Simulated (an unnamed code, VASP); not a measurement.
One calculation of WSeS, two programs

The input INCAR:

```
SYSTEM = WSeS
PREC = Accurate
ENCUT = 400
EDIFF = 1E-6
ISMEAR = 0
SIGMA = 0.04
LREAL = .FALSE.
LASPH = .TRUE.
NELM = 120
ALGO = Normal
ISIF = 2
LWAVE = .FALSE.
LCHARG = .TRUE.
LDIPOL = .TRUE.
IDIPOL = 3
DIPOL = 0.5 0.5 0.356
GGA = PS
IVDW = 13
LELF = .TRUE.
LVHAR = .TRUE.
LVACPOTAV = .TRUE.
NBANDS = 20
GGA_COMPAT = .FALSE.
NELMDL = -8
```

Contents of KPOINTS:

```
Automatic mesh
0
G
  12 12 1
  0 0 0
```

POSCAR

```
WSeS
1.0
    3.2309825678      0.0000000000      0.0000000000
   -1.6154912839      2.7981129829      0.0000000000
    0.0000000000      0.0000000000     26.0000000000
S W Se
1 1 1
Direct
    0.6666666667      0.3333333333      0.2954868618
    0.3333333333      0.6666666667      0.3540385956
    0.6666666667      0.3333333333      0.4191900154
```

Input for the unnamed code:

```yaml
crystal:
  lattice:
    - [3.2309825678, 0.0, 0.0]
    - [-1.6154912839, 2.7981129829, 0.0]
    - [0.0, 0.0, 26.0]
  atoms:
    - { symbol: S, position: [0.6666666667, 0.3333333333, 0.2954868618] }
    - { symbol: W, position: [0.3333333333, 0.6666666667, 0.3540385956] }
    - { symbol: Se, position: [0.6666666667, 0.3333333333, 0.4191900154] }
basis:
  ecutwfc: 420
kpoints:
  mp_grid: { grid: [12, 12, 1] }
hamiltonian:
  xc: pbesol
  dispersion: d4
  pseudopotentials: { kind: paw, paw: { folder: soft_1 } }
scf:
  occupations: { method: gaussian, width: 0.04 }
  n_extra_bands: 7
  max_iter: 160
output:
  forces: true
  eigenvalues: true
efield:
  axis: 3
  dipole_correction: true
```

Alike in both runs: task single point; functional PBEsol; dispersion D4; k mesh 12 × 12 × 1; occupations gaussian, width 0.04 eV; no spin polarisation.

```csv
,VASP,unnamed code
version,VASP 6.6.1,unnamed code
potentials or method,"VASP PAW PBE potentials, release 64 (S, W_sv, Se), cutoff 400 eV","scalar-relativistic, plane waves, PAW"
valence electrons in the cell,26,36
```

```tsv
	VASP	unnamed code	unnamed code less VASP
gap on the k mesh at the Fermi level (eV)	1.72	1.72	+0.001
least direct gap on the mesh (eV)	1.72	1.72	+0.001
rms of the force components (eV/Å)	0.031	0.007	-0.0243
```

VASP's potentials were made for PBE, not for PBEsol, and the unnamed code warns of the same on its side. Atom by atom the forces differ by 0.024 eV/Å (rms over components). VASP's potentials hold 26 valence electrons a cell and the unnamed code's 36, so a difference there can come from the potentials and not from the codes.

Neither program's run includes spin-orbit coupling.

How long it took:

- unnamed code: 5.2 s of wall time on 2 threads of an AMD EPYC 7R43 (Zen 3), started by `dft run input.yaml --threads 2 --pin off --max-ram 5120MiB --backend cpu --events-out ev --progress --plain --runs-dir out`.

Each run was timed once on a shared host, so it is rough. A run may also have computed things that aren't shown. The unnamed code was a development build. These times show the scale of the cost.
